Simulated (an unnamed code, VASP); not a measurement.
## TiO2 in VASP and in the unnamed code

```
O Ti
1.0
     4.59000    0.00000    0.00000
     0.00000    4.59000    0.00000
     0.00000    0.00000    2.96000
O Ti
4 2
Cartesian
  1.5009 1.5009 0.0000
  0.7941 3.7959 1.4800
  3.0891 3.0891 0.0000
  3.7959 0.7941 1.4800
  0.0000 0.0000 0.0000
  2.2950 2.2950 1.4800
```

Change from the starting cell: parallel moments scaled by 0.1, free total moment.

Alike in both runs: task single point; functional PBE; k mesh 5 × 5 × 8; occupations gaussian, width 0.02 eV; collinear spin; Hubbard terms Ti d U = 2.8 eV.

```csv
,VASP,unnamed code
version,VASP 6.6.1,unnamed code
potentials or method,"VASP PAW PBE potentials, release 64 (O, Ti_sv)","PAW, plane waves, scalar-relativistic"
plane-wave cutoff (eV),600,420
valence electrons in the cell,48,48
```

```tsv
	VASP	unnamed code	unnamed code less VASP
gap on the k mesh at the Fermi level (eV)	2.77	2.76	-0.009
pressure (GPa)	26.1	22.6	-3.54
traceless stress, the component that is largest in VASP (GPa)	9.62	7.34	-2.279
rms of the force components (eV/Å)	2.020	1.876	-0.1435
net moment per atom (μB)	0.00	0.00	0.000
```

The programs project onto different local orbitals, so the same U acts differently, and such runs can settle in different states. Atom by atom the forces differ by 0.143 eV/Å (rms over components). The unnamed code's warnings: seeded moment not kept.

Cost of the runs:

|  | VASP | unnamed code |
| --- | --- | --- |
| wall time | not given | 9.2 s |
| run on | 1 core | 2 threads |
| processor | virtual AMD Turin | Arm Neoverse V1 |
| launch command | `mpirun -np 1 vasp_std > vasp.out` | `dft run input.yaml --threads 2 --pin off --max-ram 5120MiB --backend cpu --events-out ev --progress --plain --runs-dir out` |

Each time is that of a single run on a host shared with other jobs, which can slow it. A time includes anything else that the run computed. The unnamed code was a development build.
